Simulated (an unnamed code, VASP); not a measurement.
## One calculation of Sn, two programs

File INCAR:

```
PREC = Accurate
ENCUT = 500
EDIFF = 1E-7
ISMEAR = 0
SIGMA = 0.1
LREAL = F
LASPH = T
NELM = 120
ALGO = Normal
ISIF = 3
LWAVE = F
LCHARG = F
GGA = PE
IBRION = 2
NSW = 90
EDIFFG = -0.04
GGA_COMPAT = F
NELMIN = 4
```

Contents of KPOINTS:

```
Automatic mesh
0
Gamma
  6 6 6
```

Contents of POSCAR:

```
Sn
1.0
    3.4256141042      0.0000000000      0.0000000000
    0.0000000000      3.4256141042      0.0000000000
    0.0000000000      0.0000000000      3.5098695264
Sn
1
Direct
    0.0000000000      0.0000000000      0.0000000000
```

Input for the unnamed code:

```yaml
crystal:
  lattice:
    - [3.4256141042, 0.0, 0.0]
    - [0.0, 3.4256141042, 0.0]
    - [0.0, 0.0, 3.5098695264]
  atoms:
    - { symbol: Sn, position: [0.0, 0.0, 0.0] }
basis:
  ecutwfc: 420
kpoints:
  mp_grid: { grid: [6, 6, 6] }
hamiltonian:
  xc: pbe
scf:
  occupations: { method: gaussian, width: 0.1 }
  lower_state_search: "off"
output:
  forces: true
  stress: true
  eigenvalues: true
relax:
  adjacent_minimum: "off"
  f_tol: 0.04
  max_steps: 70
  cell: { stress_tol: 0.4 }
```

Alike in both runs: task relaxation of cell and atoms; functional PBE; k mesh 6 × 6 × 6; occupations gaussian, width 0.1 eV; no spin polarisation.

```csv
,VASP,unnamed code
version,VASP 6.6.1,unnamed code
potentials or method,"VASP PAW PBE potentials, release 64 (Sn_d), cutoff 500 eV","scalar-relativistic, plane waves, PAW"
valence electrons in the cell,14,14
```

VASP gave:

```
gap on the k mesh at the Fermi level, each at its own relaxed structure (eV)  : none
relaxed volume (Å³/atom)                                                      : 29.21
relaxed length of the cell vector where the two differ most in proportion (Å) : 3.086
```

What did the unnamed code give for the same quantities?

gap on the k mesh at the Fermi level, each at its own relaxed structure (eV): none; relaxed volume (Å³/atom): 29.32; relaxed length of the cell vector where the two differ most in proportion (Å): 3.097.

A gap of «none» marks a metal or a gap that the smearing closes.

Noted on VASP's run: the volume moved by over 15 %.
